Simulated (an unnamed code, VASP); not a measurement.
**SbP: VASP beside the unnamed code**

The input INCAR:

```
PREC = Accurate
ENCUT = 600
EDIFF = 1E-6
ISMEAR = 0
SIGMA = 0.1
LREAL = F
LASPH = T
NELM = 100
ALGO = Normal
ISIF = 3
LWAVE = F
LCHARG = F
GGA = PE
IBRION = 2
NSW = 90
EDIFFG = -0.04
```

Contents of KPOINTS:

```
Automatic mesh
0
Gamma
  6 6 2
```

Contents of POSCAR:

```
SbP
1.0
    5.2218062400      0.0000000000      0.0000000000
   -2.6109031200      4.5222168500      0.0000000000
    0.0000000000      0.0000000000      7.7189315300
Sb P
3 3
Direct
    0.0783184900      0.0000000000      0.8333333300
    0.0000000000      0.0783184900      0.1666666700
    0.9216815100      0.9216815100      0.5000000000
    0.4730853100      0.0000000000      0.3333333300
    0.0000000000      0.4730853100      0.6666666700
    0.5269146900      0.5269146900      0.0000000000
```

Input for the unnamed code:

```yaml
crystal:
  lattice:
    - [5.22180624, 0.0, 0.0]
    - [-2.61090312, 4.52221685, 0.0]
    - [0.0, 0.0, 7.71893153]
  atoms:
    - { symbol: Sb, position: [0.07831849, 0.0, 0.83333333] }
    - { symbol: Sb, position: [0.0, 0.07831849, 0.16666667] }
    - { symbol: Sb, position: [0.92168151, 0.92168151, 0.5] }
    - { symbol: P, position: [0.47308531, 0.0, 0.33333333] }
    - { symbol: P, position: [0.0, 0.47308531, 0.66666667] }
    - { symbol: P, position: [0.52691469, 0.52691469, 0.0] }
basis:
  ecutwfc: 420
kpoints:
  mp_grid: { grid: [6, 6, 2] }
hamiltonian:
  xc: pbe
scf:
  occupations: { method: gaussian, width: 0.1 }
  lower_state_search: "off"
output:
  forces: true
  stress: true
  eigenvalues: true
relax:
  adjacent_minimum: "off"
  f_tol: 0.04
  max_steps: 70
  cell: { stress_tol: 0.4 }
```

Alike in both runs: task relaxation of cell and atoms; functional PBE; k mesh 6 × 6 × 2; occupations gaussian, width 0.1 eV; no spin polarisation.

|  | VASP | unnamed code |
| --- | --- | --- |
| version | VASP 6.6.1 | unnamed code |
| potentials or method | VASP PAW PBE potentials, release 64 (Sb, P), cutoff 600 eV | scalar-relativistic, plane waves, PAW |
| valence electrons in the cell | 30 | 60 |

|  | VASP | unnamed code | unnamed code less VASP |
| --- | --- | --- | --- |
| gap on the k mesh at the Fermi level, each at its own relaxed structure (eV) | none | none | - |
| relaxed volume (Å³/atom) | 22.32 | 22.34 | +0.018 |
| relaxed cell length with the largest relative difference (Å) | 3.984 | 3.985 | +0.0013 |

A gap of «none» marks a metal or a gap that the smearing closes. VASP's potentials hold 30 valence electrons a cell and the unnamed code's 60, so a difference there can come from the potentials and not from the codes.

The k mesh is coarse, so the values compare programs but aren't converged. Spin-orbit coupling is off throughout. Noted on VASP's run: the volume moved by over 15 %.

Cost of the runs:

|  | VASP | unnamed code |
| --- | --- | --- |
| wall time | not given | 30 s |
| run on | 1 core | 1 thread |
| processor | Intel Xeon 6975P-C | AMD EPYC 9R45 (Zen 5) |
| launch command | `mpirun -np 1 vasp_std > vasp.out` | `dft run input.yaml --threads 1 --pin off --max-ram 2560MiB --backend cpu --events-out ev --progress --plain --runs-dir out` |

Each time is that of a single run on a host shared with other jobs, which can slow it. The unnamed code's time covers its whole relaxation, of 15 steps. The unnamed code was a development build. These times show the scale of the cost.
